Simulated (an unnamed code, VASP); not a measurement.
## Ca: VASP beside the unnamed code

Contents of INCAR:

```
SYSTEM = Ca
ALGO = Normal
EDIFF = 1E-6
ENCUT = 400
GGA = PE
GGA_COMPAT = .FALSE.
ISIF = 2
ISMEAR = 0
LASPH = .TRUE.
LCHARG = .FALSE.
LREAL = .FALSE.
LWAVE = .FALSE.
NBANDS = 11
NELM = 120
PREC = Accurate
SIGMA = 0.1
```

Contents of KPOINTS:

```
k-points
0
G
  6 6 6
  0 0 0
```

File POSCAR:

```
Ca
1.0
    0.0000000000      4.1900565000      4.1900565000
    4.1900565000      0.0000000000      4.1900565000
    4.1900565000      4.1900565000      0.0000000000
Ca
1
Direct
    0.0000000000      0.0000000000      0.0000000000
```

Input for the unnamed code:

```yaml
crystal:
  lattice:
    - [0.0, 4.1900565, 4.1900565]
    - [4.1900565, 0.0, 4.1900565]
    - [4.1900565, 4.1900565, 0.0]
  atoms:
    - { symbol: Ca, position: [0.0, 0.0, 0.0] }
basis:
  ecutwfc: 420
  fft_grid_basis: typed
kpoints:
  mp_grid: { grid: [6, 6, 6] }
hamiltonian:
  xc: pbe
scf:
  occupations: { method: gaussian, width: 0.1 }
output:
  forces: true
  stress: true
  eigenvalues: true
  bader: true
  write_density: true
  volumetric_format: npy
```

Alike in both runs: task single point; functional PBE; k mesh 6 × 6 × 6; occupations gaussian, width 0.1 eV; no spin polarisation.

|  | VASP | unnamed code |
| --- | --- | --- |
| version | VASP 6.6.1 | unnamed code |
| potentials or method | VASP PAW PBE potentials, release 64 (Ca_sv), cutoff 400 eV | scalar-relativistic, plane waves, PAW |
| valence electrons in the cell | 10 | 10 |

```csv
,VASP,unnamed code,unnamed code less VASP
gap on the k mesh at the Fermi level (eV),0.32,0.32,+0.002
```

Cost of the runs:

- unnamed code: 1.4 s of wall time on 2 threads of an Arm Neoverse V2, started by `dft run input.yaml --threads 2 --pin off --max-ram 4096MiB --backend cpu --events-out ev --progress --plain --runs-dir out`.

Each time is that of a single run on a host shared with other jobs, which can slow it. A time includes anything else that the run computed. The unnamed code was a development build. These times show the scale of the cost.
